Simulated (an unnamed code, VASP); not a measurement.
**Al4FeCo3: VASP beside the unnamed code**

```xyz
8
Lattice="-2.8542 2.8542 2.8542 2.8542 -2.8542 2.8542 2.8542 2.8542 -2.8542" Properties=species:S:1:pos:R:3 pbc="T T T"
Al    4.2813    1.4271   -1.4271
Al    1.4271    1.4271    1.4271
Al    1.4271    1.4271    4.2813
Al   -1.4271    1.4271    1.4271
Fe    0.0000    0.0000    0.0000
Co    0.0000    2.8542    0.0000
Co    0.0000    0.0000    2.8542
Co    2.8542    0.0000    0.0000
```

Alike in both runs: task single point; functional PBE; k mesh 6 × 6 × 6; occupations gaussian, width 0.2 eV; no spin polarisation.

|  | VASP | unnamed code |
| --- | --- | --- |
| version | VASP 6.6.1 | unnamed code |
| potentials or method | VASP PAW PBE potentials, release 64 (Al, Fe, Co) | scalar-relativistic, plane waves, PAW |
| plane-wave cutoff (eV) | 520 | 420 |
| valence electrons in the cell | 47 | 79 |

The unnamed code gave:

* gap on the k mesh at the Fermi level (eV): none
* pressure (GPa): 0.1

Q: Which values does VASP return?

A: gap on the k mesh at the Fermi level (eV): none; pressure (GPa): 0.0.

A gap of «none» marks a metal or a gap that the smearing closes. With one functional, cell and mesh, what is left measures potentials, basis and numerics. VASP's potentials hold 47 valence electrons a cell and the unnamed code's 79, so a difference there can come from the potentials and not from the codes.

How long it took:

- unnamed code: 1.1 s of wall time on 4 threads of an Intel Xeon 6975P-C (Granite Rapids), started by `dft run input.yaml --threads 4 --pin off --max-ram 8192MiB --backend cpu --events-out ev --progress --plain --runs-dir out`.

Each time is that of a single run on a host shared with other jobs, which can slow it. A time includes anything else that the run computed. The unnamed code was a development build.
